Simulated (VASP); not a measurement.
# NaI (Cmcm) in VASP: notebook

The runs below take NaI through single point, with PBE, r2SCAN.

Everything below comes from runs of VASP 6.6.1. Logs are shortened: lines on timing, memory, paths and dates and some standing lists are left out, and cuts for length are marked.

## 1. The cell of the first run

The structure is orthorhombic, space group Cmcm (No. 63). Conventional cell: a = 5.687 Å, b = 9.382 Å, c = 6.459 Å, α = 90.00°, β = 90.00°, γ = 90.00°. Na (site symmetry m2m) has 5 I at 3.20 to 3.23 Å within 4.2 Å. Within 4.2 Å of I (site symmetry m2m) lie 5 Na at 3.20 to 3.23 Å.

## 2. Single point, PBE (uniaxial x strain +5.0%)

Input file INCAR:

```
PREC = Accurate ; ENCUT = 520
EDIFF = 1E-6 ; ISMEAR = -1
SIGMA = 0.02 ; LREAL = False
LASPH = True ; NELM = 100
ALGO = Normal ; ISIF = 2
LWAVE = False ; LCHARG = False
GGA = PE ; NBANDS = 22
```

Input file KPOINTS:

```
Automatic mesh
0
Gamma
  6 6 4
```

Input file POSCAR:

```
NaI
1.0
    5.6873157835      0.0000000000      0.0000000000
   -2.8436578918      4.6908189980      0.0000000000
    0.0000000000      0.0000000000      6.4591494862
Na I
2 2
Direct
    0.3312712501      0.6625425002     -0.0625008432
    0.6687287499      0.3374574998      0.4374991568
    0.3279488318      0.6558976636      0.4375008432
    0.6720511682      0.3441023364      0.9375008432
```

Potentials or basis: VASP PAW PBE potentials, release 64 (Na_pv, I).

The run is started by

```console
$ cat potpaw_PBE.64/Na_pv/POTCAR potpaw_PBE.64/I/POTCAR > POTCAR
$ mpirun -np 1 vasp_std > vasp.out
```

OUTCAR:

```text
PREC = Accurate
   ENCUT = 520
   EDIFF = 1E-6
   ISMEAR = -1
   LREAL = False
   LASPH = True
   NELM = 100
   ISIF = 2
   GGA = PE

 ion  position               nearest neighbor table
   1  0.331  0.663  0.937-
   2  0.669  0.337  0.437-
   3  0.328  0.656  0.438-
   4  0.672  0.344  0.938-

  Warning from LATTYP: Monoclinic adjustment (A1->A3, A2->A1, A3->A2)!
  LATTYP: Found a base centered orthorhombic cell.
 ALAT       =     5.6873157835
 B/A-ratio  =     1.6495721977
 C/A-ratio  =     1.1357114203

  Lattice vectors:

 A1 = (   2.8436578918,  -4.6908189980,   0.0000000000)
 A2 = (   2.8436578917,   4.6908189980,   0.0000000000)
 A3 = (   0.0000000000,   0.0000000000,   6.4591494862)

Analysis of symmetry for initial positions (statically):
=====================================================================
 Subroutine PRICEL returns:
 Original cell was already a primitive cell.

 Routine SETGRP: Setting up the symmetry group for a
 base centered orthorhombic supercell.

 Subroutine GETGRP returns: Found  8 space group operations
 (whereof  2 operations were pure point group operations)
 out of a pool of  8 trial point group operations.

The static configuration has the point symmetry C_1h.
 The point group associated with its full space group is D_2h.

Analysis of symmetry for dynamics (positions and initial velocities):
=====================================================================
 Subroutine PRICEL returns:
 Original cell was already a primitive cell.

 Routine SETGRP: Setting up the symmetry group for a
 base centered orthorhombic supercell.

 Subroutine GETGRP returns: Found  8 space group operations
 (whereof  2 operations were pure point group operations)
 out of a pool of  8 trial point group operations.

The dynamic configuration has the point symmetry C_1h.
 The point group associated with its full space group is D_2h.

 Subroutine INISYM returns: Found  8 space group operations
 (whereof  2 operations are pure point group operations),
 and found     1 'primitive' translations

----------------------------------------------------------------------------------------

                                     Primitive cell

  volume of cell :     172.3183
[... 87 lines left out ...]
   ISPIN  =      1    spin polarized calculation?
   LNONCOLLINEAR =      F non collinear calculations
   LSORBIT =      F    spin-orbit coupling
   LASPH  =      T    aspherical Exc in radial PAW
   ENCUT  =  520.0 eV  38.22 Ry    6.18 a.u.  10.57 10.20 12.01*2*pi/ulx,y,z
   NELM   =    100;   NELMIN=  2; NELMDL= -5     # of ELM steps
   EDIFF  = 0.1E-05   stopping-criterion for ELM
   LREAL  =      F    real-space projection
   EDIFFG = 0.1E-04   stopping-criterion for IOM
   NSW    =      0    number of steps for IOM
   IBRION =     -1    ionic relax: 0-MD 1-quasi-New 2-CG
   NFREE  =      0    steps in history (QN), initial steepest desc. (CG)
   ISIF   =      2    stress and relaxation
   ISYM   =      2    0-nonsym 1-usesym 2-fastsym
   POTIM  = 0.5000    time-step for ionic-motion
   TEBEG  =    0.0;   TEEND  =   0.0 temperature during run
   PSTRESS=    0.0 pullay stress
   NELECT =      28.0000    total number of electrons
   NUPDOWN=      -1.0000    fix difference up-down
   EMIN   =  10.00;   EMAX   =-10.00  energy-range for DOS
   EFERMI =   0.00;   METHOD = LEGACY
   ISMEAR =    -1;   SIGMA  =   0.02  broadening in eV -4-tet -1-fermi 0-gaus
   EFERMI_NEDOS =   21; number of points for ismear=-14 and -15
   IALGO  =     38    algorithm
   IMIX   =      4    mixing-type and parameters
     AMIX     =   0.40;   BMIX     =  1.00
     AMIX_MAG =   1.60;   BMIX_MAG =  1.00
  volume/ion in A,a.u.               =      43.08       290.72
  Fermi-wavevector in a.u.,A,eV,Ry     =   0.893341  1.688169 10.858230  0.798057
  Thomas-Fermi vector in A             =   2.015405
   LORBIT       =      0    0 simple, 1 ext, 2 COOP (PROOUT), +10 PAW based schemes
   GGA     = PE    functional components
   LHFCALC =     F    Hartree Fock is set to
   AEXX    =    0.0000 exact exchange contribution
   IVDW    =     0    specifies the selected vdW correction
   LEPSILON=     F    determine dielectric tensor
   LRPA    =     F    only Hartree local field effects (RPA)
 non-spin polarized calculation
  energy-cutoff  :      520.00
  volume of cell :      172.32
 maximum number of plane-waves:      4684
   NGX = 21   NGY = 21   NGZ = 25

 number of electron      27.9999989 magnetization

 Free energy of the ion-electron system (eV)
  ---------------------------------------------------
  ext. energy  EPLUGINS =         0.00000000
  ---------------------------------------------------
  free energy    TOTEN  =       -10.66463253 eV

  energy without entropy =      -10.66463253  energy(sigma->0) =      -10.66463253

 E-fermi :  -0.2122     XC(G=0):  -6.5875

 val. band max:       -0.6330553182   @ k =   0.0000   0.0000   0.0000
 cond. band min:       2.8897024726   @ k =   0.0000   0.0000   0.0000
 fundamental gap:      3.5227577908
 Fermi energy:        -0.2121966351

 k-point     1 :       0.0000    0.0000    0.0000
  band No.  band energies     occupation
      1     -23.1353      2.00000
      2     -23.1339      2.00000
      3     -23.1321      2.00000
      4     -23.1308      2.00000
      5     -23.1277      2.00000
      6     -23.1245      2.00000
[... 589 lines left out ...]
     21       7.8192      0.00000
     22       8.3544      0.00000

 [... further k-points ...]

------------------------ aborting loop because EDIFF is reached ----------------------------------------

  FORCE on cell =-STRESS in cart. coord.  units (eV):
  Direction    XX          YY          ZZ          XY          YZ          ZX
  --------------------------------------------------------------------------------------
  -------------------------------------------------------------------------------------
  Total       -0.3936338     -0.2685432      0.0601536      0.0000000      0.0000000      0.0000000
  in kB       -3.6599201     -2.4968558      0.5592948      0.0000000      0.0000000      0.0000000
  external PRESSURE =      -1.8658270 kB  Pullay stress =       0.0000000 kB

 VOLUME and BASIS-vectors are now :
 -----------------------------------------------------------------------------
  energy-cutoff  :      520.00
  volume of cell :      172.32
      direct lattice vectors                 reciprocal lattice vectors
     5.687315783  0.000000000  0.000000000     0.175829871  0.106591194  0.000000000
    -2.843657892  4.690818998  0.000000000     0.000000000  0.213182389  0.000000000
     0.000000000  0.000000000  6.459149486     0.000000000  0.000000000  0.154819145

 POSITION                                       TOTAL-FORCE (eV/Angst)
 -----------------------------------------------------------------------------------
     -0.00000      3.10787      6.05545        -0.000000      0.000662      0.000000
      2.84366      1.58295      2.82587         0.000000     -0.000662      0.000000
     -0.00000      3.07670      2.82588         0.000000     -0.001483      0.000000
      2.84366      1.61412      6.05546        -0.000000      0.001483      0.000000
 -----------------------------------------------------------------------------------
    total drift:                                0.000000      0.000000     -0.011156

  FREE ENERGIE OF THE ION-ELECTRON SYSTEM (eV)
  ---------------------------------------------------
  free  energy   TOTEN  =       -10.6646325297 eV

  energy  without entropy=      -10.6646325297  energy(sigma->0) =      -10.66463253
```

Run time: 4.2 min. Hardware: 1 thread of Intel Xeon 8259CL, shared host; peak memory 0.34 GiB.

Results:

```yaml
Free_energy: -10.6646 eV
Pressure: -0.2 GPa
Band_gap_on_the_k_mesh: 3.52 eV
```

Stress tensor (GPa, compression positive):
```
-0.37  0.00  0.00
 0.00 -0.25  0.00
 0.00  0.00  0.06
```

Levels at points of the mesh, in eV from the valence-band top:
```
           k point  band 10  band 11  band 12  band 13  band 14  band 15  band 16  band 17  band 18  band 19
(0.00, 0.00, 0.00)    -0.89    -0.78    -0.29    -0.28     0.00     3.52     4.70     6.62     7.01     7.62
(0.50, 0.00, 0.00)    -1.05    -1.03    -0.85    -0.58    -0.20     5.12     5.38     6.59     6.69     7.06
(0.00, 0.50, 0.00)    -1.14    -1.05    -0.78    -0.55    -0.24     4.97     5.27     6.51     6.80     6.82
(0.00, 0.00, 0.50)    -1.01    -0.60    -0.60    -0.53    -0.53     5.07     5.07     6.57     6.57     6.75
(0.50, 0.00, 0.50)    -1.66    -0.65    -0.65    -0.20    -0.20     5.38     5.38     7.11     7.11     7.80
(0.00, 0.50, 0.50)    -1.61    -0.74    -0.74    -0.25    -0.25     5.41     5.41     7.08     7.08     7.96
```

Caveat: the cell differs from its parent crystal (uniaxial x strain +5.0%); the structure was generated, so it needn't be the stable form of NaI; spin-orbit coupling is left out, which moves the levels of the heavy elements. A k mesh can miss the band edges.

## 3. Single point, r2SCAN (uniaxial x strain +5.0%)

POSCAR is that of step 2.

Input file INCAR.step1:

```
PREC = Accurate
ENCUT = 520
ISMEAR = 0
SIGMA = 0.01
LREAL = F
LASPH = T
NELM = 80
NBANDS = 22
GGA = PE
ALGO = Normal
EDIFF = 1E-4
LWAVE = T
LCHARG = F
```

Input file INCAR.step2:

```
PREC = Accurate
ENCUT = 520
EDIFF = 1E-6
ISMEAR = 0
SIGMA = 0.01
LREAL = F
LASPH = T
NELM = 80
ALGO = Normal
ISIF = 2
LWAVE = F
LCHARG = F
METAGGA = R2SCAN
LMIXTAU = T
NBANDS = 22
ISTART = 1
```

Input file KPOINTS:

```
regular mesh
0
Gamma
  6 6 4
```

Potentials or basis: VASP PAW PBE potentials, release 64 (Na_pv, I).

The run is started by

```console
$ cat potpaw_PBE.64/Na_pv/POTCAR potpaw_PBE.64/I/POTCAR > POTCAR
$ cp INCAR.step1 INCAR
$ mpirun -np 1 vasp_std > vasp.out
$ cp INCAR.step2 INCAR
$ mpirun -np 1 vasp_std > vasp.out
```

It took 14 min on 1 thread of Intel Xeon 8259CL, shared host; peak memory 0.38 GiB.

The run converged. Its results:

```
Free energy            : -61.9433 eV
Pressure               : -0.6 GPa
Band gap on the k mesh : 4.15 eV
```

Forces on the atoms (eV/Å):
```
Na   0.000  0.002  0.000
Na   0.000 -0.002  0.000
I    0.000  0.001  0.000
I    0.000 -0.001  0.000
```

Stress tensor (GPa, compression positive):
```
-0.78  0.00  0.00
 0.00 -0.64  0.00
 0.00  0.00 -0.42
```

Levels at points of the mesh, in eV from the valence-band top:
| k point | band 12 | band 13 | band 14 | band 15 | band 16 | band 17 |
| --- | --- | --- | --- | --- | --- | --- |
| (0.00, 0.00, 0.00) | -0.31 | -0.30 | 0.00 | 4.15 | 5.40 | 7.16 |
| (0.50, 0.00, 0.00) | -0.83 | -0.59 | -0.21 | 5.65 | 6.14 | 7.13 |
| (0.00, 0.50, 0.00) | -0.77 | -0.55 | -0.25 | 5.53 | 6.02 | 6.95 |
| (0.00, 0.00, 0.50) | -0.62 | -0.55 | -0.55 | 5.65 | 5.65 | 7.12 |
| (0.50, 0.00, 0.50) | -0.67 | -0.21 | -0.21 | 5.89 | 5.89 | 7.81 |
| (0.00, 0.50, 0.50) | -0.76 | -0.27 | -0.27 | 5.92 | 5.92 | 7.80 |

Caveat: the cell differs from its parent crystal (uniaxial x strain +5.0%); the structure was generated, so it needn't be the stable form of NaI; the PAW data sets were made with another functional, which shifts forces and pressure a little; spin-orbit coupling is left out, which moves the levels of the heavy elements. A k mesh can miss the band edges.
